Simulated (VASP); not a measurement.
The system is Pr2B.

```
CELL_PARAMETERS angstrom
4.13078 0.00000 0.00000
-2.06539 3.57736 0.00000
0.00000 0.00000 5.57924
ATOMIC_POSITIONS crystal
Pr 0.33333 0.66667 0.40000
Pr 0.66667 0.33333 0.60000
B 0.00000 0.00000 0.00000
```

The cell was generated, and may not be a known phase.

| Quantity | Value |
| --- | --- |
| Program | VASP 6.6.1 |
| Task | relaxation of cell and atoms |
| Functional | PBE |
| Potentials or basis | VASP PAW PBE potentials, release 64 (Pr_3, B), 4f in core |
| Cutoff | 500 eV |
| k mesh | 6 × 6 × 4 |
| Occupations | gaussian, width 0.2 eV |
| Spin | no spin polarisation |

At the start: pressure 4.9 GPa; volume 27.48 Å³/atom.

Question: How do energy, volume and symmetry change on relaxing?

Answer: Over 30 steps the energy falls by 1859.2 meV/atom and the volume is 28.78 Å³/atom (+4.7 %); space group P-3m1 (No. 164, to 0.1 Å) before and after.

Step by step:
| step | energy change (eV) | largest force (eV/Å) | pressure (GPa) | volume (Å³) |
| --- | --- | --- | --- | --- |
| 1 | 0.0000 | 5.8312 | 4.90 | 82.45 |
| 2 | -2.5188 | 3.1657 | -8.46 | 92.34 |
| 3 | -3.2316 | 2.6529 | -10.44 | 97.64 |
| 4 | -3.6531 | 1.1766 | -10.48 | 107.75 |
| 5 | -4.3557 | 1.1722 | 3.33 | 75.51 |
| 6 | -4.6866 | 0.9700 | -3.79 | 86.02 |
| 7 | -4.6871 | 0.8654 | -4.28 | 86.89 |
| 8 | -5.1557 | 0.6503 | -0.81 | 78.52 |
| 9 | -5.2714 | 0.4124 | 2.06 | 73.46 |
| 10 | -5.2737 | 0.3331 | 2.92 | 72.20 |
| 11 | -5.2817 | 0.8436 | -1.35 | 75.64 |
| 12 | -5.3114 | 0.3166 | 0.53 | 74.01 |
| 13 | -5.3316 | 0.2434 | 0.12 | 75.27 |
| 14 | -5.3609 | 0.0041 | -0.76 | 79.07 |
| 15 | -5.3731 | 0.2337 | 0.62 | 78.00 |
| 16 | -5.3731 | 0.2563 | 0.76 | 77.90 |
| 17 | -5.3825 | 0.1909 | 0.68 | 78.21 |
| 18 | -5.4026 | 0.0033 | 0.39 | 78.95 |
| 19 | -5.4565 | 0.4464 | 0.09 | 79.68 |
| 20 | -5.2732 | 0.5845 | 1.33 | 78.36 |
| 21 | -5.4620 | 0.5475 | 0.19 | 79.71 |
| 22 | -5.4627 | 0.5889 | 0.29 | 79.70 |
| 23 | -5.4696 | 0.6110 | 0.27 | 80.16 |
| 24 | -5.4731 | 0.6137 | 0.25 | 80.62 |
| 25 | -5.4843 | 0.5799 | 0.32 | 80.82 |
| 26 | -5.5144 | 0.4622 | 0.54 | 81.42 |
| 27 | -5.5548 | 0.1588 | 1.07 | 82.63 |
| 28 | -5.5308 | 0.6508 | 2.65 | 85.09 |
| 29 | -5.5635 | 0.0935 | 1.53 | 83.44 |
| 30 | -5.5777 | 0.0032 | 0.25 | 86.34 |

Final structure:
```xyz
3
Lattice="3.8603 0.0000 0.0000 -1.9301 3.3431 0.0000 0.0000 0.0000 6.6900" Properties=species:S:1:pos:R:3 pbc="T T T"
Pr    0.0000    2.2287    1.4973
Pr    1.9301    1.1144    5.1927
B     0.0000    0.0000    6.6900
```

Caveat: a cell axis changed by over 15 % at a fixed basis, so the end point is rough.

Time and hardware: the PBE cell relaxation behind this (3 atoms in its input) took 13 min of wall time on one MPI rank of Intel Xeon Platinum 8488C (Sapphire Rapids). The command was `mpirun -np 1 vasp_std > vasp.out`. The host was shared with other jobs.
